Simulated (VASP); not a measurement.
Wanted: the native input for a VASP 6.6.1 run.

| Quantity | Value |
| --- | --- |
| Task | single point |
| Functional | LDA |
| Potentials or basis | VASP PAW LDA potentials, release 64 (Ac, B) |
| Cutoff | 520 eV |
| k mesh | 10 × 10 × 10 |
| Occupations | gaussian, width 0.05 eV |
| Spin | no spin polarisation |
| Dipole correction | no |
| Further INCAR settings | ALGO = Normal; EDIFF = 1e-06; NBANDS = 14 |

The structure of AcB lies in POSCAR:

```
AcB
1.0
    4.0950249622      0.0000000000      0.0000000000
   -2.0475124811      3.5463956464      0.0000000000
    0.0000000000      0.0000000000      3.4551836005
Ac B
1 1
Direct
    0.0000000000      0.0000000000      0.0000000000
    0.6666666667      0.3333333333      0.5000000000
```

These files were run (other wordings do the same):

INCAR

```
PREC = Accurate
ENCUT = 520
EDIFF = 1E-6
ISMEAR = 0
SIGMA = 0.05
LREAL = False
LASPH = True
NELM = 100
ALGO = Normal
ISIF = 2
LWAVE = False
LCHARG = True
GGA = CA
LELF = True
LVHAR = True
NBANDS = 14
```

KPOINTS

```
Automatic mesh
0
Gamma
  10 10 10
```

Potentials or basis: VASP PAW LDA potentials, release 64 (Ac, B).

Command:

```bash
$ cat potpaw_LDA.64/Ac/POTCAR potpaw_LDA.64/B/POTCAR > POTCAR
$ mpirun -np 1 vasp_std > vasp.out
```

It gave:

- Pressure: -3.8 GPa
- Band gap on the k mesh: zero (bands 7 and 8 overlap by 0.81 eV)

Caveat: the cell stands under tension; spin-orbit coupling is left out, which moves the levels of the heavy elements.

Run time: 26 s on 1 thread of Intel(R) Xeon(R) 6975P-C (Granite Rapids) (shared host), peak memory 0.21 GiB.
